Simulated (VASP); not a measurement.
# WSe2 in VASP: single point with r2SCAN

Aim: the single point of WSe2 with r2SCAN.

Program: VASP 6.6.1. These are calculated values, not measurements. Logs are shortened: lines on timing, memory, paths and dates and some standing lists are left out, and cuts for length are marked.

**1. The cell of the first run**

The cell holds a slab with vacuum, 3 atoms: a = 3.314 Å, b = 3.314 Å, c = 16.659 Å, α = 90.00°, β = 90.00°, γ = 120.00°.

**2. Single point, r2SCAN (atom 2 (Se) moved by (-0.600, +0.600) A along x and y)**

POSCAR

```
WSe2
1.0
    3.3143636123      0.0000000000      0.0000000000
   -1.6571818062      2.8703230856      0.0000000000
    0.0000000000      0.0000000000     16.6586762063
W Se
1 2
Direct
    0.0000000000      0.0000000000      0.0000000000
    0.2568209563      0.8757023683      0.0997031682
    0.3333333333      0.6666666667      0.9002968318
```

INCAR.step1

```
SYSTEM = WSe2
PREC = Accurate
ENCUT = 520
ISMEAR = 0
SIGMA = 0.05
LREAL = .FALSE.
LASPH = .TRUE.
NELM = 100
NBANDS = 20
GGA = PE
ALGO = Normal
EDIFF = 1E-4
LWAVE = .TRUE.
LCHARG = .FALSE.
```

INCAR.step2

```
SYSTEM = WSe2
PREC = Accurate
ENCUT = 520
EDIFF = 1E-7
ISMEAR = 0
SIGMA = 0.05
LREAL = .FALSE.
LASPH = .TRUE.
NELM = 100
ALGO = Normal
ISIF = 2
LWAVE = .FALSE.
LCHARG = .FALSE.
METAGGA = R2SCAN
LMIXTAU = .TRUE.
NBANDS = 20
ISTART = 1
```

KPOINTS

```
regular mesh
0
G
  12 12 2
  0 0 0
```

Potentials or basis: VASP PAW PBE potentials, release 64 (W_sv, Se).

Command:

```bash
$ cat potpaw_PBE.64/W_sv/POTCAR potpaw_PBE.64/Se/POTCAR > POTCAR
$ cp INCAR.step1 INCAR
$ mpirun -np 1 vasp_std > vasp.out
$ cp INCAR.step2 INCAR
$ mpirun -np 1 vasp_std > vasp.out
```

OUTCAR:

```text
SYSTEM = WSe2
   PREC = Accurate
   ENCUT = 520
   EDIFF = 1E-7
   ISMEAR = 0
   LREAL = .FALSE.
   LASPH = .TRUE.
   NELM = 100
   ISIF = 2
   METAGGA = R2SCAN
   ISTART = 1

 ion  position               nearest neighbor table
   1  0.000  0.000  0.000-   2 2.00   3 2.53   3 2.53   3 2.53   2 2.83   2 3.07
   2  0.257  0.876  0.100-   1 2.00   1 2.83   1 3.07
   3  0.333  0.667  0.900-   1 2.53   1 2.53   1 2.53

  LATTYP: Found a hexagonal cell.
 ALAT       =     3.3143636123
 C/A-ratio  =     5.0262065829

  Lattice vectors:

 A1 = (   3.3143636123,   0.0000000000,   0.0000000000)
 A2 = (  -1.6571818062,   2.8703230856,   0.0000000000)
 A3 = (   0.0000000000,   0.0000000000,  16.6586762063)

Analysis of symmetry for initial positions (statically):
=====================================================================
 Subroutine PRICEL returns:
 Original cell was already a primitive cell.

 Routine SETGRP: Setting up the symmetry group for a
 hexagonal supercell.

 Subroutine GETGRP returns: Found  1 space group operations
 (whereof  1 operations were pure point group operations)
 out of a pool of 24 trial point group operations.

The static configuration has the point symmetry C_1 .

Analysis of symmetry for dynamics (positions and initial velocities):
=====================================================================
 Subroutine PRICEL returns:
 Original cell was already a primitive cell.

 Routine SETGRP: Setting up the symmetry group for a
 hexagonal supercell.

 Subroutine GETGRP returns: Found  1 space group operations
 (whereof  1 operations were pure point group operations)
 out of a pool of 24 trial point group operations.

The dynamic configuration has the point symmetry C_1 .

 Subroutine INISYM returns: Found  1 space group operations
 (whereof  1 operations are pure point group operations),
 and found     1 'primitive' translations

----------------------------------------------------------------------------------------

                                     Primitive cell

  volume of cell :     158.4789

  direct lattice vectors                    reciprocal lattice vectors
     3.314363612  0.000000000  0.000000000     0.301717046  0.174196418  0.000000000
    -1.657181806  2.870323086  0.000000000     0.000000000  0.348392836  0.000000000
     0.000000000  0.000000000 16.658676206     0.000000000  0.000000000  0.060028779

  length of vectors
     3.314363612  3.314363612 16.658676206     0.348392836  0.348392836  0.060028779

  position of ions in fractional coordinates (direct lattice)
     0.000000000  0.000000000  0.000000000
     0.256820956  0.875702368  0.099703168
     0.333333333  0.666666667  0.900296832

  ion indices of the primitive-cell ions
   primitive index   ion index
                 1           1
                 2           2
                 3           3

----------------------------------------------------------------------------------------

 KPOINTS: regular mesh

Automatic generation of k-mesh.
 Grid dimensions read from file:
 generate k-points for:   12   12    2

 Generating k-lattice:

  Cartesian coordinates                     Fractional coordinates (reciprocal lattice)
     0.025143087  0.014516368  0.000000000     0.083333333  0.000000000  0.000000000
     0.000000000  0.029032736  0.000000000     0.000000000  0.083333333  0.000000000
     0.000000000  0.000000000  0.030014390     0.000000000  0.000000000  0.500000000

  Length of vectors
     0.029032736  0.029032736  0.030014390

  Shift w.r.t. Gamma in fractional coordinates (k-lattice)
     0.000000000  0.000000000  0.000000000

 Subroutine IBZKPT returns following result:
 ===========================================

 Found    148 irreducible k-points:

 Following reciprocal coordinates:
            Coordinates               Weight
  0.000000  0.000000  0.000000      1.000000
  0.083333  0.000000  0.000000      2.000000
  0.000000  0.083333  0.000000      2.000000
 -0.083333  0.083333  0.000000      2.000000
  0.166667 -0.000000  0.000000      2.000000
  0.000000  0.166667  0.000000      2.000000
[... 16 lines left out ...]
  0.166667  0.083333  0.000000      2.000000
 -0.083333  0.250000  0.000000      2.000000
 [... further k-points ...]
   k-points           NKPTS =    148   k-points in BZ     NKDIM =    148   number of bands    NBANDS=     20
   number of dos      NEDOS =    301   number of ions     NIONS =      3
   total plane-waves  NPLWV =  98784
   dimension x,y,z NGX =    28 NGY =   28 NGZ =  126
   dimension x,y,z NGXF=    56 NGYF=   56 NGZF=  252
   ions per type =               1   2
   NGX,Y,Z   is equivalent  to a cutoff of  14.04, 14.04, 12.57 a.u.
   NGXF,Y,Z  is equivalent  to a cutoff of  28.09, 28.09, 25.15 a.u.
 SYSTEM =  WSe2
   PREC   = accura    normal or accurate (medium, high low for compatibility)
   ISTART =      1    job   : 0-new  1-cont  2-samecut
   ICHARG =      0    charge: 1-file 2-atom 10-const
   ISPIN  =      1    spin polarized calculation?
   LNONCOLLINEAR =      F non collinear calculations
   LSORBIT =      F    spin-orbit coupling
   LASPH  =      T    aspherical Exc in radial PAW
   ENCUT  =  520.0 eV  38.22 Ry    6.18 a.u.   6.16  6.16 30.97*2*pi/ulx,y,z
   NELM   =    100;   NELMIN=  2; NELMDL=  0     # of ELM steps
   EDIFF  = 0.1E-06   stopping-criterion for ELM
   LREAL  =      F    real-space projection
   EDIFFG = 0.1E-05   stopping-criterion for IOM
   NSW    =      0    number of steps for IOM
   IBRION =     -1    ionic relax: 0-MD 1-quasi-New 2-CG
   NFREE  =      0    steps in history (QN), initial steepest desc. (CG)
   ISIF   =      2    stress and relaxation
   ISYM   =      2    0-nonsym 1-usesym 2-fastsym
   POTIM  = 0.5000    time-step for ionic-motion
   TEBEG  =    0.0;   TEEND  =   0.0 temperature during run
   PSTRESS=    0.0 pullay stress
   NELECT =      26.0000    total number of electrons
   NUPDOWN=      -1.0000    fix difference up-down
   EMIN   =  10.00;   EMAX   =-10.00  energy-range for DOS
   EFERMI =   0.00;   METHOD = LEGACY
   ISMEAR =     0;   SIGMA  =   0.05  broadening in eV -4-tet -1-fermi 0-gaus
   EFERMI_NEDOS =   21; number of points for ismear=-14 and -15
   IALGO  =     38    algorithm
   IMIX   =      4    mixing-type and parameters
     AMIX     =   0.40;   BMIX     =  1.00
     AMIX_MAG =   1.60;   BMIX_MAG =  1.00
  volume/ion in A,a.u.               =      52.83       356.49
  Fermi-wavevector in a.u.,A,eV,Ry     =   0.896208  1.693588 10.928046  0.803189
  Thomas-Fermi vector in A             =   2.018637
   LORBIT       =      0    0 simple, 1 ext, 2 COOP (PROOUT), +10 PAW based schemes
   METAGGA = R2SCAN    functional components
   LHFCALC =     F    Hartree Fock is set to
   AEXX    =    0.0000 exact exchange contribution
   IVDW    =     0    specifies the selected vdW correction
   LEPSILON=     F    determine dielectric tensor
   LRPA    =     F    only Hartree local field effects (RPA)
 non-spin polarized calculation
 Gauss-broadening in eV      SIGMA  =   0.05
  energy-cutoff  :      520.00
  volume of cell :      158.48
 maximum number of plane-waves:      4298
 NGX is ok and might be reduce to    28

 number of electron      25.9999999 magnetization

 Free energy of the ion-electron system (eV)
  ---------------------------------------------------
  ext. energy  EPLUGINS =         0.00000000
  ---------------------------------------------------
  free energy    TOTEN  =       -78.08628533 eV

  energy without entropy =      -78.08531374  energy(sigma->0) =      -78.08579954

 E-fermi :  -0.1878     XC(G=0):  -4.8182

 val. band max:       -0.1954920933   @ k =   0.5000   0.0000   0.5000
 cond. band min:      -0.1520936480   @ k =   0.1667  -0.0000   0.5000
 fundamental gap:      0.0433984453
 Fermi energy:        -0.1878210494

 k-point     1 :       0.0000    0.0000    0.0000
  band No.  band energies     occupation
      1     -76.7867      2.00000
      2     -40.8828      2.00000
      3     -40.3260      2.00000
      4     -40.1901      2.00000
      5     -16.5100      2.00000
      6     -15.0629      2.00000
[... 12 lines left out ...]
     19       4.5190      0.00000
     20       5.3605      0.00000

 k-point     2 :       0.0833    0.0000    0.0000
  band No.  band energies     occupation
      1     -76.7860      2.00000
      2     -40.8826      2.00000
      3     -40.3323      2.00000
      4     -40.2006      2.00000
      5     -16.4071      2.00000
      6     -15.0128      2.00000
[... 12 lines left out ...]
     19       4.6553      0.00000
     20       5.5822      0.00000

 k-point     3 :       0.0000    0.0833    0.0000
  band No.  band energies     occupation
      1     -76.7860      2.00000
      2     -40.8814      2.00000
      3     -40.3305      2.00000
      4     -40.2032      2.00000
      5     -16.4129      2.00000
      6     -15.0049      2.00000
[... 12 lines left out ...]
     19       4.6580      0.00000
     20       5.5651      0.00000

 k-point     4 :      -0.0833    0.0833    0.0000
  band No.  band energies     occupation
      1     -76.7860      2.00000
      2     -40.8834      2.00000
      3     -40.3382      2.00000
      4     -40.1940      2.00000
      5     -16.4048      2.00000
      6     -15.0165      2.00000
[... 12 lines left out ...]
     19       4.6671      0.00000
     20       5.5151      0.00000

 k-point     5 :       0.1667   -0.0000    0.0000
  band No.  band energies     occupation
      1     -76.7840      2.00000
      2     -40.8824      2.00000
      3     -40.3507      2.00000
      4     -40.2272      2.00000
      5     -16.1124      2.00000
      6     -14.8702      2.00000
[... 12 lines left out ...]
     19       5.0553      0.00000
     20       5.9982      0.00000

 k-point     6 :       0.0000    0.1667    0.0000
  band No.  band energies     occupation
      1     -76.7841      2.00000
      2     -40.8776      2.00000
      3     -40.3447      2.00000
      4     -40.2366      2.00000
      5     -16.1353      2.00000
      6     -14.8391      2.00000
[... 12 lines left out ...]
     19       5.0502      0.00000
     20       5.9508      0.00000

 k-point     7 :      -0.1667    0.1667    0.0000
  band No.  band energies     occupation
      1     -76.7840      2.00000
      2     -40.8862      2.00000
      3     -40.3705      2.00000
      4     -40.2043      2.00000
      5     -16.1050      2.00000
      6     -14.8827      2.00000
[... 12 lines left out ...]
     19       5.0740      0.00000
     20       5.9131      0.00000
[... 277 lines left out ...]
 k-point    20 :       0.0833    0.0833    0.0000
  band No.  band energies     occupation
      1     -76.7847      2.00000
      2     -40.8792      2.00000
      3     -40.3349      2.00000
      4     -40.2312      2.00000
      5     -16.2212      2.00000
      6     -14.8977      2.00000
[... 12 lines left out ...]
     19       4.9074      0.00000
     20       5.8797      0.00000

 k-point    21 :      -0.0833    0.1667    0.0000
  band No.  band energies     occupation
      1     -76.7847      2.00000
      2     -40.8818      2.00000
      3     -40.3530      2.00000
      4     -40.2110      2.00000
      5     -16.2153      2.00000
      6     -14.9079      2.00000
[... 12 lines left out ...]
     19       4.9424      0.00000
     20       5.8081      0.00000

 k-point    22 :      -0.1667    0.0833    0.0000
  band No.  band energies     occupation
      1     -76.7846      2.00000
      2     -40.8853      2.00000
      3     -40.3565      2.00000
      4     -40.2052      2.00000
      5     -16.1992      2.00000
      6     -14.9300      2.00000
[... 12 lines left out ...]
     19       4.9415      0.00000
     20       5.8473      0.00000

 k-point    23 :       0.1667    0.0833    0.0000
  band No.  band energies     occupation
      1     -76.7824      2.00000
      2     -40.8783      2.00000
      3     -40.3527      2.00000
      4     -40.2669      2.00000
      5     -15.8560      2.00000
      6     -14.7128      2.00000
[... 12 lines left out ...]
     19       5.3969      0.00000
     20       6.3481      0.00000

 k-point    24 :      -0.0833    0.2500    0.0000
  band No.  band energies     occupation
      1     -76.7824      2.00000
      2     -40.8785      2.00000
      3     -40.3758      2.00000
      4     -40.2431      2.00000
      5     -15.8671      2.00000
      6     -14.7033      2.00000
[... 12 lines left out ...]
     19       5.4385      0.00000
     20       6.2822      0.00000

 [... further k-points ...]

------------------------ aborting loop because EDIFF is reached ----------------------------------------

  FORCE on cell =-STRESS in cart. coord.  units (eV):
  Direction    XX          YY          ZZ          XY          YZ          ZX
  --------------------------------------------------------------------------------------
  -------------------------------------------------------------------------------------
  Total        7.2961144      1.9861565     18.6138086     -1.2244804     -5.5776915     14.2300032
  in kB       73.7616786     20.0794879    188.1804071    -12.3791544    -56.3889038    143.8613586
  external PRESSURE =      94.0071912 kB  Pullay stress =       0.0000000 kB

 VOLUME and BASIS-vectors are now :
 -----------------------------------------------------------------------------
  energy-cutoff  :      520.00
  volume of cell :      158.48
      direct lattice vectors                 reciprocal lattice vectors
     3.314363612  0.000000000  0.000000000     0.301717046  0.174196418  0.000000000
    -1.657181806  2.870323086  0.000000000     0.000000000  0.348392836  0.000000000
     0.000000000  0.000000000 16.658676206     0.000000000  0.000000000  0.060028779

 POSITION                                       TOTAL-FORCE (eV/Angst)
 -----------------------------------------------------------------------------------
      0.00000      0.00000      0.00000        -7.002774      3.034165    -10.652022
     -0.60000      2.51355      1.66092         7.785212     -3.196250     10.933313
     -0.00000      1.91355     14.99775        -0.782438      0.162085     -0.281291
 -----------------------------------------------------------------------------------
    total drift:                                0.000155     -0.000067     -0.000073

  FREE ENERGIE OF THE ION-ELECTRON SYSTEM (eV)
  ---------------------------------------------------
  free  energy   TOTEN  =       -78.0862853333 eV

  energy  without entropy=      -78.0853137393  energy(sigma->0) =      -78.08579954
```

It took 71 min on 1 thread of Intel Xeon 8259CL, shared host; peak memory 0.65 GiB.

Results:

| Item | Value |
| --- | --- |
| Free energy | -78.0863 eV |
| Largest force | 13.797 eV/Å |
| Band gap on the k mesh | zero (bands 13 and 14 overlap by 0.22 eV) |

Forces on the atoms (eV/Å):
```
W    -7.003   3.034 -10.652
Se    7.785  -3.196  10.933
Se   -0.782   0.162  -0.281
```

Caveat: the cell differs from its parent crystal (atom 2 (Se) moved by (-0.600, +0.600) A along x and y); there is no dipole correction, which matters where the two faces differ; the PAW data sets were made with another functional, which shifts forces and pressure a little; spin-orbit coupling is left out, which moves the levels of the heavy elements.

The gap in the log of VASP goes by the Fermi energy; the results here count the filled bands.